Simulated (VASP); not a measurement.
# Zr4AgS8 in VASP: single point with PBE+D3(BJ)

Aim: the single point of Zr4AgS8 with PBE+D3(BJ).

Everything below comes from runs of VASP 6.6.1. Logs are shortened: lines on timing, memory, paths and dates and some standing lists are left out, and cuts for length are marked.

## 1. The cell of the first run

The cell holds a slab with vacuum, 13 atoms: a = 7.360 Å, b = 7.360 Å, c = 13.900 Å, α = 90.00°, β = 90.00°, γ = 120.00°.

## 2. Single point, PBE+D3(BJ), collinear spin

Contents of INCAR:

```
PREC = Accurate
ENCUT = 400
EDIFF = 1E-6
ISMEAR = 0
SIGMA = 0.02
LREAL = F
LASPH = T
NELM = 200
ALGO = Normal
ISIF = 2
LWAVE = F
LCHARG = F
ISPIN = 2
MAGMOM = 0.06 0 0.06 0.05 0 0 0 0 0 0 0 0 0
LORBIT = 11
LMAXMIX = 4
GGA = PE
IVDW = 12
NBANDS = 70
GGA_COMPAT = F
NELMDL = -8
```

Contents of KPOINTS:

```
Automatic mesh
0
Gamma
  2 2 1
```

Contents of POSCAR:

```
Zr4AgS8
1.0
    7.3600000000      0.0000000000      0.0000000000
   -3.6800000000      6.3739470000      0.0000000000
    0.0000000000      0.0000000000     13.9000000000
Zr S Ag
4 8 1
Direct
    0.0158936185      0.0109731066      0.1824866187
    0.0173415347      0.5065624173      0.1806207194
    0.5204132279      0.0095245536      0.1806798561
    0.5122307432      0.5146128451      0.1790501439
    0.3663011302      0.1905259018      0.2901679137
    0.1818950553      0.3395123932      0.0758158273
    0.3487470396      0.6780633727      0.2882092086
    0.1835094642      0.8433515371      0.0798413669
    0.8515644923      0.1753124085      0.2882315827
    0.6826885682      0.3440836581      0.0786055396
    0.8363752206      0.6605580498      0.2901543165
    0.6872931393      0.8449485068      0.0758208633
    0.1158624521      0.9110507194      0.3908912230
```

Potentials or basis: VASP PAW PBE potentials, release 64 (Zr_sv, S, Ag).

Launch:

```console
$ cat potpaw_PBE.64/Zr_sv/POTCAR potpaw_PBE.64/S/POTCAR potpaw_PBE.64/Ag/POTCAR > POTCAR
$ mpirun -np 1 vasp_std > vasp.out
```

OUTCAR:

```text
PREC = Accurate
   ENCUT = 400
   EDIFF = 1E-6
   ISMEAR = 0
   LREAL = F
   LASPH = T
   NELM = 200
   ISIF = 2
   ISPIN = 2
   LORBIT = 11
   GGA = PE
   IVDW = 12
   NELMDL = -8
 IVDW          = 12

 ion  position               nearest neighbor table
   1  0.016  0.011  0.182-   9 2.56   6 2.57  12 2.57   8 2.57  11 2.69   5 2.69  13 3.16   3 3.64
                             2 3.64   4 3.68   4 3.68   2 3.72   3 3.72
   2  0.017  0.507  0.181-  10 2.56   8 2.56   6 2.57   9 2.59   7 2.59  11 2.62   4 3.61   1 3.64
                             3 3.66   3 3.70   1 3.72   4 3.75
   3  0.520  0.010  0.181-  10 2.56   8 2.56  12 2.57   9 2.59   7 2.59   5 2.62   4 3.61   1 3.64
                             2 3.66   2 3.70   1 3.72   4 3.75
   4  0.512  0.515  0.179-  12 2.55   6 2.55   7 2.58   5 2.58  11 2.58  10 2.58   3 3.61   2 3.61
                             1 3.68   1 3.68   2 3.75   3 3.75
   5  0.366  0.191  0.290-  13 2.41   4 2.58   3 2.62   1 2.69
   6  0.182  0.340  0.076-   4 2.55   1 2.57   2 2.57
   7  0.349  0.678  0.288-   4 2.58   3 2.59   2 2.59
   8  0.184  0.843  0.080-   2 2.56   3 2.56   1 2.57
   9  0.852  0.175  0.288-   1 2.56   3 2.59   2 2.59
  10  0.683  0.344  0.079-   3 2.56   2 2.56   4 2.58
  11  0.836  0.661  0.290-  13 2.41   4 2.58   2 2.62   1 2.69
  12  0.687  0.845  0.076-   4 2.55   1 2.57   3 2.57
  13  0.116  0.911  0.391-   5 2.41  11 2.41   1 3.16

  LATTYP: Found a hexagonal cell.
 ALAT       =     7.3600000000
 C/A-ratio  =     1.8885869565

  Lattice vectors:

 A1 = (   7.3600000000,   0.0000000000,   0.0000000000)
 A2 = (  -3.6800000000,   6.3739470000,   0.0000000000)
 A3 = (   0.0000000000,   0.0000000000,  13.9000000000)

Analysis of symmetry for initial positions (statically):
=====================================================================
 Subroutine PRICEL returns:
 Original cell was already a primitive cell.

 Routine SETGRP: Setting up the symmetry group for a
 hexagonal supercell.

 Subroutine GETGRP returns: Found  1 space group operations
 (whereof  1 operations were pure point group operations)
 out of a pool of 24 trial point group operations.

The static configuration has the point symmetry C_1 .

Analysis of symmetry for dynamics (positions and initial velocities):
=====================================================================
 Subroutine PRICEL returns:
 Original cell was already a primitive cell.

 Routine SETGRP: Setting up the symmetry group for a
 hexagonal supercell.

 Subroutine GETGRP returns: Found  1 space group operations
 (whereof  1 operations were pure point group operations)
 out of a pool of 24 trial point group operations.
[... 443 lines left out ...]
     65       2.4549      0.00000
 Fermi energy:         0.0945229664

 spin component 2

 k-point     1 :       0.0000    0.0000    0.0000
  band No.  band energies     occupation
      1     -49.8454      1.00000
      2     -49.8057      1.00000
      3     -49.7533      1.00000
      4     -49.7454      1.00000
      5     -27.9974      1.00000
      6     -27.9878      1.00000
[... 261 lines left out ...]
     64       2.5020      0.00000
     65       2.5409      0.00000
 [bands above 65 left out]

------------------------ aborting loop because EDIFF is reached ----------------------------------------

 Edisp (eV)   -3.31423

 E8    (eV) :    -1.4909

  FORCE on cell =-STRESS in cart. coord.  units (eV):
  Direction    XX          YY          ZZ          XY          YZ          ZX
  --------------------------------------------------------------------------------------
  -------------------------------------------------------------------------------------
  Total      -3.02762    -2.17388    -0.35489     0.73323    -0.00110    -0.00592
  in kB      -7.43894    -5.34128    -0.87197     1.80155    -0.00270    -0.01454
  external pressure =       -4.55 kB  Pullay stress =        0.00 kB

 VOLUME and BASIS-vectors are now :
 -----------------------------------------------------------------------------
  energy-cutoff  :      400.00
  volume of cell :      652.08
      direct lattice vectors                 reciprocal lattice vectors
     7.360000000  0.000000000  0.000000000     0.135869565  0.078444330  0.000000000
    -3.680000000  6.373947000  0.000000000     0.000000000  0.156888659  0.000000000
     0.000000000  0.000000000 13.900000000     0.000000000  0.000000000  0.071942446

 POSITION                                       TOTAL-FORCE (eV/Angst)
 -----------------------------------------------------------------------------------
      0.07660      0.06994      2.53656         0.001897     -0.000915      0.003806
     -1.73652      3.22880      2.51063         0.002097     -0.001274      0.003030
      3.79519      0.06071      2.51145        -0.001901     -0.001082      0.001568
      1.87624      3.28012      2.48880        -0.000514      0.000139     -0.001322
      1.99484      1.21440      4.03333        -0.002352     -0.004618      0.016336
      0.08934      2.16403      1.05384        -0.000408     -0.000287     -0.008817
      0.07150      4.32194      4.00611         0.001128     -0.000781      0.007635
     -1.75290      5.37548      1.10979         0.000036      0.001040     -0.008788
      5.62237      1.11743      4.00642        -0.000741      0.001350      0.009023
      3.75836      2.19317      1.09262        -0.000578      0.000792     -0.010018
      3.72487      4.21036      4.03314         0.002340      0.004762      0.016878
      1.94907      5.38566      1.05391         0.001170      0.000510     -0.008434
     -2.49992      5.80699      5.43339        -0.002174      0.000363     -0.020897
 -----------------------------------------------------------------------------------
    total drift:                                0.000110      0.000098      0.000298

  FREE ENERGIE OF THE ION-ELECTRON SYSTEM (eV)
  ---------------------------------------------------
  free  energy   TOTEN  =       -90.2323298989 eV

  energy  without entropy=      -90.2322072080  energy(sigma->0) =      -90.23226855

 total charge

# of ion       s       p       d       tot
------------------------------------------
    1        2.163   6.013   1.446   9.623
    2        2.168   6.018   1.445   9.631
    3        2.168   6.018   1.445   9.631
    4        2.166   6.015   1.466   9.647
    5        1.327   2.427   0.000   3.754
    6        1.343   2.414   0.000   3.757
    7        1.339   2.417   0.000   3.756
    8        1.341   2.418   0.000   3.759
    9        1.340   2.417   0.000   3.757
   10        1.342   2.416   0.000   3.757
   11        1.327   2.427   0.000   3.754
   12        1.343   2.414   0.000   3.757
   13        0.299   0.195   9.304   9.798
--------------------------------------------------
tot         19.668  43.607  15.107  78.382

 magnetization (x)

# of ion       s       p       d       tot
------------------------------------------
    1        0.003   0.001   0.078   0.081
    2        0.001   0.000   0.053   0.055
    3        0.001   0.000   0.053   0.055
    4        0.002   0.001   0.079   0.082
    5        0.000  -0.003   0.000  -0.003
    6       -0.000   0.001   0.000   0.000
    7        0.001   0.001   0.000   0.002
    8        0.001   0.007   0.000   0.008
    9        0.001   0.002   0.000   0.002
   10        0.001   0.010   0.000   0.010
   11        0.000  -0.003   0.000  -0.002
   12       -0.000   0.001   0.000   0.000
   13        0.002   0.001   0.005   0.009
--------------------------------------------------
tot          0.012   0.019   0.268   0.300
```

Wall time 22 min (1 thread of Intel Xeon 8259CL, shared host); peak memory 0.77 GiB.

What came out:

```
Free energy                                           : -90.2323 eV
Largest force                                         : 0.021 eV/Å
Net moment                                            : 0.50 μB per cell
Site moments                                          : Zr +0.08, +0.06 (each value once); S -0.00, +0.00, +0.01 (each value once); Ag +0.01 μB
Valence electrons inside the program's atomic spheres : Zr 9.62, 9.63, 9.65 (each value once); S 3.75, 3.76 (each value once); Ag 9.80
Dispersion energy per atom                            : -0.255 eV
```

Forces in eV/Å, atoms in the order of the input:
```
Zr   0.002 -0.001  0.004
Zr   0.002 -0.001  0.003
Zr  -0.002 -0.001  0.002
Zr  -0.001  0.000 -0.001
S   -0.002 -0.005  0.016
S    0.000  0.000 -0.009
S    0.001 -0.001  0.008
S    0.000  0.001 -0.009
S   -0.001  0.001  0.009
S   -0.001  0.001 -0.010
S    0.002  0.005  0.017
S    0.001  0.001 -0.008
Ag  -0.002  0.000 -0.021
```

Levels at points of the mesh, in eV from the Fermi level:
Spin up:
| k point | band 51 | band 52 | band 53 | band 54 | band 55 | band 56 |
| --- | --- | --- | --- | --- | --- | --- |
| (0.00, 0.00, 0.00) | -1.96 | -1.23 | -1.10 | -0.08 | -0.07 | -0.04 |
| (0.50, 0.00, 0.00) | -1.93 | -1.78 | -1.66 | 0.24 | 0.33 | 0.86 |
| (0.00, 0.50, 0.00) | -1.93 | -1.78 | -1.66 | 0.24 | 0.33 | 0.86 |
| (0.50, 0.50, 0.00) | -1.77 | -1.76 | -1.66 | 0.20 | 0.40 | 0.90 |
Spin down:
| k point | band 49 | band 50 | band 51 | band 52 | band 53 | band 54 | band 55 | band 56 | band 57 | band 58 |
| --- | --- | --- | --- | --- | --- | --- | --- | --- | --- | --- |
| (0.00, 0.00, 0.00) | -2.06 | -2.05 | -1.95 | -1.22 | -1.10 | -0.04 | 0.04 | 0.07 | 0.64 | 0.65 |
| (0.50, 0.00, 0.00) | -2.22 | -2.01 | -1.91 | -1.76 | -1.64 | 0.30 | 0.40 | 0.91 | 1.13 | 1.22 |
| (0.00, 0.50, 0.00) | -2.22 | -2.02 | -1.91 | -1.76 | -1.64 | 0.30 | 0.40 | 0.91 | 1.13 | 1.22 |
| (0.50, 0.50, 0.00) | -2.29 | -1.96 | -1.76 | -1.74 | -1.64 | 0.32 | 0.48 | 0.94 | 1.10 | 1.13 |

Caveat: the k points lie up to 0.49 Å⁻¹ apart; there is no dipole correction, which matters where the two faces differ.
